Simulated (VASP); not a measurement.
Crystal: Si5Se.

```
Si Se
1.0
     6.09627    0.00000    0.00000
    -3.04813    5.27952    0.00000
     0.00000    0.00000    4.34926
Si Se
5 1
Direct
  0.25401 0.00000 0.00000
  0.00000 0.25401 0.00000
  0.74599 0.74599 0.00000
  0.33333 0.66667 0.00000
  0.66667 0.33333 0.00000
  0.00000 0.00000 0.50000
```

The cell was generated, and may not be a known phase.

| Property | Result |
| --- | --- |
| Program | VASP 6.6.1 |
| Task | relaxation of cell and atoms |
| Functional | PBE |
| Potentials or basis | VASP PAW PBE potentials, release 64 (Si, Se) |
| Cutoff | 600 eV |
| k mesh | 6 × 6 × 10 |
| Occupations | gaussian, width 0.1 eV |
| Spin | no spin polarisation |

At the start: pressure 0.0 GPa; volume 23.33 Å³/atom.

Q: Where does the relaxation end?

A: Over 18 steps the energy falls by 12.8 meV/atom and the volume is 22.88 Å³/atom (-1.9 %); space group P-62m (No. 189, to 0.1 Å) before and after.

The path:
```tsv
step	energy change (eV)	largest force (eV/Å)	pressure (GPa)	volume (Å³)
1	0.0000	0.1348	0.03	139.98
2	-0.0157	0.1808	-0.26	140.06
3	-0.0269	0.2614	-0.64	140.15
4	-0.0376	0.1750	-0.10	138.86
5	-0.0444	0.0884	0.62	137.17
6	-0.0452	0.0414	0.98	136.34
7	-0.0503	0.0271	1.00	136.16
8	-0.0635	0.0492	1.08	135.57
9	-0.0556	0.2441	1.47	134.33
10	-0.0667	0.1298	1.21	135.12
11	-0.0756	0.0516	0.47	136.33
12	-0.0768	0.0067	0.04	137.06
13	-0.0768	0.0105	0.07	137.00
14	-0.0768	0.0129	0.09	136.96
15	-0.0769	0.0132	0.08	137.02
16	-0.0770	0.0152	0.03	137.20
17	-0.0770	0.0157	0.01	137.26
18	-0.0771	0.0067	-0.02	137.29
```

Final structure:
```cif
data_structure
_symmetry_space_group_name_H-M 'P 1'
_symmetry_Int_Tables_number 1
_cell_length_a 6.2647
_cell_length_b 6.2647
_cell_length_c 4.0395
_cell_angle_alpha 90.000
_cell_angle_beta 90.000
_cell_angle_gamma 120.000
_cell_volume 137.29
loop_
_atom_site_label
_atom_site_type_symbol
_atom_site_fract_x
_atom_site_fract_y
_atom_site_fract_z
_atom_site_occupancy
Si1 Si 0.27109 0.00000 0.00000 1
Si2 Si 0.00000 0.27109 0.00000 1
Si3 Si 0.72891 0.72891 0.00000 1
Si4 Si 0.33333 0.66667 0.00000 1
Si5 Si 0.66667 0.33333 0.00000 1
Se1 Se 0.00000 0.00000 0.50000 1
```

Cost: the PBE cell relaxation behind this (6 atoms in its input) took 17 min of wall time on one MPI rank of Intel Xeon Platinum 8488C (Sapphire Rapids). The command was `mpirun -np 1 vasp_std > vasp.out`. The host was shared, so the time is rough.
